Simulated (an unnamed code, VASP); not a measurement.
SrAs12Os4 in VASP and in the unnamed code

```
CELL_PARAMETERS angstrom
-4.32496 4.32496 4.32496
4.32496 -4.32496 4.32496
4.32496 4.32496 -4.32496
ATOMIC_POSITIONS crystal
Sr 0.00000 0.00000 0.00000
As 0.35034 0.20015 0.84981
As 0.64966 0.79985 0.15019
As 0.64966 0.49948 0.84981
As 0.35034 0.50052 0.15019
As 0.20015 0.84981 0.35034
As 0.79985 0.15019 0.64966
As 0.49948 0.84981 0.64966
As 0.50052 0.15019 0.35034
As 0.84981 0.35034 0.20015
As 0.15019 0.64966 0.79985
As 0.84981 0.64966 0.49948
As 0.15019 0.35034 0.50052
Os 0.00000 0.00000 0.50000
Os 0.50000 0.00000 0.00000
Os 0.00000 0.50000 0.00000
Os 0.50000 0.50000 0.50000
```

Alike in both runs: functional r2SCAN; k mesh 6 × 6 × 6; occupations gaussian, width 0.05 eV; no spin polarisation.

The unnamed code relaxed the structure, and its values are those at the end. VASP's run is a single point on that final structure, the one shown.

|  | VASP | unnamed code |
| --- | --- | --- |
| version | VASP 6.6.1 | unnamed code |
| potentials or method | VASP PAW PBE potentials, release 64 (Sr_sv, As, Os) | scalar-relativistic, plane waves, PAW |
| plane-wave cutoff (eV) | 520 | 500 |
| valence electrons in the cell | 102 | 254 |

```csv
,VASP,unnamed code,unnamed code less VASP
gap on the k mesh at the Fermi level (eV),none,none,-
pressure (GPa),-3.0,-3.1,-0.08
rms of the force components (eV/Å),0.006,0.004,-0.0020
```

VASP's potentials were made for PBE, not for r2SCAN. A gap of «none» marks a metal or a gap that the smearing closes. VASP's potentials hold 102 valence electrons a cell and the unnamed code's 254, so a difference there can come from the potentials and not from the codes. The unnamed code's warnings: stress scf threshold loose.

Neither program's run includes spin-orbit coupling.

Run times:

|  | VASP | unnamed code |
| --- | --- | --- |
| wall time | not given | 71 s |
| run on | 1 core | 4 threads |
| processor | Intel Xeon 8259CL | Arm Neoverse V2 |
| launch command | `mpirun -np 1 vasp_std > vasp.out` | `dft run input.yaml --threads 4 --pin off --max-ram 10240MiB --backend cpu --events-out ev --progress --plain --runs-dir out` |

Each run was timed once on a shared host, so it is rough. The unnamed code's time covers its whole relaxation, of 2 steps. The unnamed code was a development build.
